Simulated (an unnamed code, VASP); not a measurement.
## One calculation of Sb, two programs

INCAR

```
PREC = Accurate ; ENCUT = 500
EDIFF = 1E-6 ; ISMEAR = 0
SIGMA = 0.1 ; LREAL = False
LASPH = True ; NELM = 120
ALGO = Normal ; ISIF = 2
LWAVE = False ; LCHARG = False
GGA = CA ; NBANDS = 8
GGA_COMPAT = False
```

File KPOINTS:

```
Automatic mesh
0
Gamma
  14 14 14
```

The input POSCAR:

```
Sb
1.0
    2.9794864247      0.0000000000      0.0000000000
    0.0000000000      2.9794864247      0.0000000000
    0.0000000000      0.0000000000      2.9794864247
Sb
1
Direct
    0.0000000000      0.0000000000      0.0000000000
```

Input for the unnamed code:

```yaml
crystal:
  lattice:
    - [2.9794864247, 0.0, 0.0]
    - [0.0, 2.9794864247, 0.0]
    - [0.0, 0.0, 2.9794864247]
  atoms:
    - { symbol: Sb, position: [0.0, 0.0, 0.0] }
basis:
  ecutwfc: 420
kpoints:
  mp_grid: { grid: [14, 14, 14] }
hamiltonian:
  xc: lda
  pseudopotentials: { kind: paw, paw: { folder: soft_1 } }
scf:
  occupations: { method: gaussian, width: 0.1 }
output:
  forces: true
  stress: true
  eigenvalues: true
```

Alike in both runs: task single point; functional LDA; k mesh 14 × 14 × 14; occupations gaussian, width 0.1 eV; no spin polarisation.

```csv
,VASP,unnamed code
version,VASP 6.6.1,unnamed code
potentials or method,"VASP PAW LDA potentials, release 64 (Sb), cutoff 500 eV","scalar-relativistic, plane waves, PAW"
valence electrons in the cell,5,15
```

```tsv
	VASP	unnamed code	unnamed code less VASP
gap on the k mesh at the Fermi level (eV)	none	none	-
pressure (GPa)	4.9	4.5	-0.34
```

LDA's correlation is that of Perdew and Zunger in VASP and of Perdew and Wang (1992) in the unnamed code. A gap of «none» marks a metal or a gap that the smearing closes. VASP's potentials hold 5 valence electrons a cell and the unnamed code's 15, so a difference there can come from the potentials and not from the codes.

Neither program's run includes spin-orbit coupling.

Cost of the runs:

|  | unnamed code | VASP |
| --- | --- | --- |
| wall time | 0.59 s | not given |
| run on | 4 threads | 1 core |
| processor | AMD EPYC 7R43 (Zen 3) | Intel Xeon 6975P-C (Granite Rapids) |
| launch command | `dft run input.yaml --threads 4 --pin off --max-ram 10240MiB --backend cpu --events-out ev --progress --plain --runs-dir out` | `mpirun -np 1 vasp_std > vasp.out` |

Each time is that of a single run on a host shared with other jobs, which can slow it. A run may also have computed things that aren't shown. The unnamed code was a development build. These times show the scale of the cost.
